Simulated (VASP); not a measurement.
Runs of VASP 6.6.1 on SnTe. The structure is that of space group Fm-3m (No. 225), or close to it. The cells are those of the table. 

```tsv
level	spin	cell	k mesh	cutoff (eV)	screening parameter	gap on the mesh (eV)	pressure (GPa)
PBEsol-based global hybrid with 25 % exact exchange	off	a = 4.365 Å, angles 60.0°, 2 atoms	4 × 4 × 4	520	-	0.90	1.4
HSE06	off	a = 4.456 Å, angles 60.0°, 2 atoms	6 × 6 × 6	520	0.2079 1/Å	0.06	1.1
HSE06	non-collinear, zero start, SOC	a = 4.456 Å, angles 60.0°, 2 atoms	3 × 3 × 3	400	0.2079 1/Å	-	(a)
PBEsol-based global hybrid with 25 % exact exchange	off	a = 4.396 Å, angles 60.0°, 2 atoms	4 × 4 × 4	520	-	0.81	(b)
HSE06	off	a = 4.426 Å, angles 60.0°, 2 atoms	4 × 4 × 4	520	0.2079 1/Å	0.10	1.4
PBEsol-based global hybrid with 25 % exact exchange	off	a = 4.456 Å, angles 60.0°, 2 atoms	4 × 4 × 4	520	-	0.64	-1.8
HSE06	off	a = 4.396 Å, angles 60.0°, 2 atoms	4 × 4 × 4	520	0.2079 1/Å	0.21	(c)
PBEsol-based global hybrid with 25 % exact exchange	off	a = 4.426 Å, angles 60.0°, 2 atoms	4 × 4 × 4	520	-	0.73	-0.9
```

Alike in all rows: task single point; potentials or basis VASP PAW PBE potentials, release 64 (Te, Sn_d); smearing fermi-dirac 0.05 eV.

Problem. Fill in the values left out.

Solution. (a) 0.8; (b) 0.2; (c) 2.3.

Caveats: some runs use coarse meshes; the PAW data sets were made with another functional, which shifts forces and pressure a little; spin-orbit coupling is left out, which moves the levels of the heavy elements (at least some runs).

A k mesh can miss the band edges, and rows without SOC leave out spin-orbit coupling on Sn, Te.

Cost: 8 timed runs behind this (inputs of 2 atoms) needed 5.1 to 32 min of wall time each (median 19 min), on 1 to 2 MPI ranks of various AMD EPYC and Intel Xeon processors. Of these: HSE06 single point with spin-orbit coupling, 5.1 min on one MPI rank; HSE06 single point (3 runs), 19 to 32 min each on 1 to 2 MPI ranks. Launch command of the longest: `mpirun -np 2 vasp_std > vasp.out`. This isn't a like-for-like benchmark. The hosts were shared, so the times are rough.
